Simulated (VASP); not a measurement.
Here is a VASP 6.6.1 calculation.

File INCAR:

```
SYSTEM = Mo
  PREC = Accurate
  ENCUT = 520
  EDIFF = 1E-7
  ISMEAR = 0
  SIGMA = 0.15
  LREAL = .FALSE.
  LASPH = .TRUE.
  NELM = 60
  ALGO = Fast
  ISIF = 2
  LWAVE = .FALSE.
  LCHARG = .TRUE.
  GGA = PS
  LELF = .TRUE.
  LVHAR = .TRUE.
  NBANDS = 13
```

Contents of KPOINTS:

```
regular mesh
0
G
  22 22 22
  0 0 0
```

Contents of POSCAR:

```
Mo
1.0
   -1.6102750000      1.5710000000      1.5710000000
    1.6102750000     -1.5710000000      1.5710000000
    1.6102750000      1.5710000000     -1.5710000000
Mo
1
Direct
    0.0000000000      0.0000000000      0.0000000000
```

Potentials or basis: VASP PAW PBE potentials, release 64 (Mo_sv).

Run with:

```sh
$ cat potpaw_PBE.64/Mo_sv/POTCAR > POTCAR
$ mpirun -np 1 vasp_std > vasp.out
```

(1) Estimate the pressure.

(2) What does it give for the band gap on the k mesh?

Answers

(1) -8.9 GPa.

(2) zero (bands 7 and 8 overlap by 5.03 eV).

Caveat: the cell differs from its parent crystal (strain +0.0250 x Voigt [1, 0, 0, 0, 0, 0]); the stress differs along the axes, from -14 to -7 GPa; the PAW data sets were made with another functional, which shifts forces and pressure a little.

Timing: the PBEsol single point behind this took 77 s of wall time on one MPI rank of AMD EPYC 9R45 (Zen 5). The host was shared, so the time is rough.
